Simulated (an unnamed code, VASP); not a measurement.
**Te in VASP and in the unnamed code**

```
Te
1.0
     2.18492   -6.03054    0.00000
     2.18492    6.03054    0.00000
     0.00000    0.00000    4.51595
Te
4
Direct
  0.12545 0.87455 0.99969
  0.62545 0.37455 0.50031
  0.87455 0.12545 0.00031
  0.37455 0.62545 0.49969
```

Alike in both runs: functional PBEsol; k mesh 4 × 4 × 4; occupations gaussian, width 0.1 eV; no spin polarisation.

The unnamed code relaxed the structure, and its values are those at the end. VASP's run is a single point on that final structure, the one shown.

|  | VASP | unnamed code |
| --- | --- | --- |
| version | VASP 6.6.1 | unnamed code |
| potentials or method | VASP PAW PBE potentials, release 64 (Te) | scalar-relativistic, plane waves, PAW |
| plane-wave cutoff (eV) | 520 | 420 |
| valence electrons in the cell | 24 | 64 |

|  | VASP | unnamed code | unnamed code less VASP |
| --- | --- | --- | --- |
| gap on the k mesh at the Fermi level (eV) | none | none | - |
| pressure (GPa) | 0.0 | -0.1 | -0.06 |
| rms of the force components (eV/Å) | 0.022 | 0.016 | -0.0053 |

VASP's potentials were made for PBE, not for PBEsol. A gap of «none» marks a metal or a gap that the smearing closes. VASP's potentials hold 24 valence electrons a cell and the unnamed code's 64, so a difference there can come from the potentials and not from the codes.

The k mesh is coarse, so the values compare programs but aren't converged. Neither program's run includes spin-orbit coupling.
